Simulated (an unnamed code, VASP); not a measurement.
## CdS: VASP beside the unnamed code

The input INCAR:

```
SYSTEM = CdS
ALGO = Normal
EDIFF = 1E-8
ENCUT = 400
GGA = PE
GGA_COMPAT = .FALSE.
ISIF = 2
ISMEAR = -1
LASPH = .TRUE.
LCHARG = .FALSE.
LEFG = .TRUE.
LREAL = .FALSE.
LWAVE = .FALSE.
NBANDS = 16
NELM = 120
PREC = Accurate
SIGMA = 0.02
```

The input KPOINTS:

```
k-points
0
G
  7 7 7
  0 0 0
```

Contents of POSCAR:

```
CdS
1.0
    0.0000000000      2.8546648610      2.9429534649
    2.8546648610      0.0000000000      2.9429534649
    2.8546648610      2.8546648610      0.0000000000
Cd S
1 1
Direct
    0.0000000000      0.0000000000      0.0000000000
    0.7500000000      0.7500000000      0.7500000000
```

Input for the unnamed code:

```yaml
crystal:
  lattice:
    - [0.0, 2.854664861, 2.9429534649]
    - [2.854664861, 0.0, 2.9429534649]
    - [2.854664861, 2.854664861, 0.0]
  atoms:
    - { symbol: Cd, position: [0.0, 0.0, 0.0] }
    - { symbol: S, position: [0.75, 0.75, 0.75] }
kpoints:
  mp_grid: { grid: [7, 7, 7] }
scf:
  occupations: { method: fermi_dirac, width: 0.02 }
hamiltonian:
  xc: pbe
  pseudopotentials: { kind: all_electron, datasets: crystal }
output:
  forces: true
  stress: true
  eigenvalues: true
  efg: { contact_densities: true }
```

Change from the starting cell: equal xx and yy strain of -3 %.

Alike in both runs: task electric field gradients; functional PBE; k mesh 7 × 7 × 7; occupations fermi-dirac, width 0.02 eV; no spin polarisation.

|  | VASP | unnamed code |
| --- | --- | --- |
| version | VASP 6.6.1 | unnamed code |
| potentials or method | VASP PAW PBE potentials, release 64 (Cd, S), cutoff 400 eV | all-electron PAW with datasets made for the crystal, scalar-relativistic |

|  | VASP | unnamed code | unnamed code less VASP |
| --- | --- | --- | --- |
| gap on the k mesh at the Fermi level (eV) | 1.19 | 1.18 | -0.004 |
| pressure (GPa) | 5.2 | 5.3 | +0.05 |
| traceless stress, the component that is largest in VASP (GPa) | -0.30 | -0.31 | -0.008 |
| size of Vzz on the site where it differs most (V/Å²) | 9.9 | 10.4 | +0.56 |

The unnamed code ran all-electron here, and VASP with PAW potentials.

Cost of the runs:

- unnamed code: 11 s of wall time on 1 thread of an Intel Xeon Platinum 8488C (Sapphire Rapids), started by `dft run input.yaml --threads 1 --pin off --max-ram 3072MiB --backend cpu --events-out ev --progress --plain --runs-dir out`.

Each run was timed once on a host shared with other jobs, which can slow it. A run may also have computed things that aren't shown. The unnamed code was a development build. These times show the scale of the cost.
